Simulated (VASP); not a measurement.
## BAs: elastic constants with PBE

BAs:

```xyz
2
Lattice="0.0000 2.3663 2.3663 2.3663 0.0000 2.3663 2.3663 2.3663 0.0000" Properties=species:S:1:pos:R:3 pbc="T T T"
B     0.0000    0.0000    0.0000
As    3.5494    3.5494    3.5494
```

```yaml
Program: VASP 6.6.1
Task: elastic constants
Functional: PBE
Potentials_or_basis: VASP PAW PBE potentials, release 64 (B, As)
Cutoff: 600 eV
k_mesh: 10 × 10 × 10
Occupations: gaussian, width 0.01 eV
Spin: no spin polarisation
Dipole_correction: no
Ions_in_elastic_constants: relaxed
Further_INCAR_settings: ALGO = Normal; EDIFF = 1e-08; IBRION = 6; POTIM = 0.015; NSW = 1; ISIF = 3
```

| Quantity | Value |
| --- | --- |
| Elastic constants C11, C12, C44 | 304, 93, 159 GPa |
| Voigt bulk modulus | 163 GPa |
| Highest phonon frequency at Γ, LO-TO splitting left out | 716 cm⁻¹ |

Phonon frequencies in cm⁻¹ (negative: imaginary):
```
              q point        frequencies
(0.000, 0.000, 0.000)  0 0 0 716 716 716
```

Elastic tensor in Voigt notation (GPa, in the Cartesian axes of the cell as first typed):
```
304  93  93   0   0   0
 93 304  93   0   0   0
 93  93 304   0   0   0
  0   0   0 159   0   0
  0   0   0   0 159   0
  0   0   0   0   0 159
```

Clamped-ion elastic tensor (GPa):
```
304  93  93   0   0   0
 93 304  93   0   0   0
 93  93 304   0   0   0
  0   0   0 186   0   0
  0   0   0   0 186   0
  0   0   0   0   0 186
```

Run time: 11 min on 1 thread of Intel Xeon 8259CL, with other jobs on the host, peak memory 0.29 GiB.

Pressure term: the cell is under a pressure of 7.8 GPa, the mean of the first three numbers on the first "in kB" line of OUTCAR. With IBRION = 6, VASP's tables follow a convention in which the nine constants of the upper-left block (C11, C12, …, C33) lack the cell's pressure, while stability, moduli and sound speeds follow from the slopes of stress against strain, which include it. So 7.8 GPa was added to those nine, and the others, such as C44, are unchanged. That makes C11 304 GPa in place of 296, and the Voigt bulk modulus 163 GPa in place of 155.

Caveat: the cell is under stress, which shifts elastic constants.
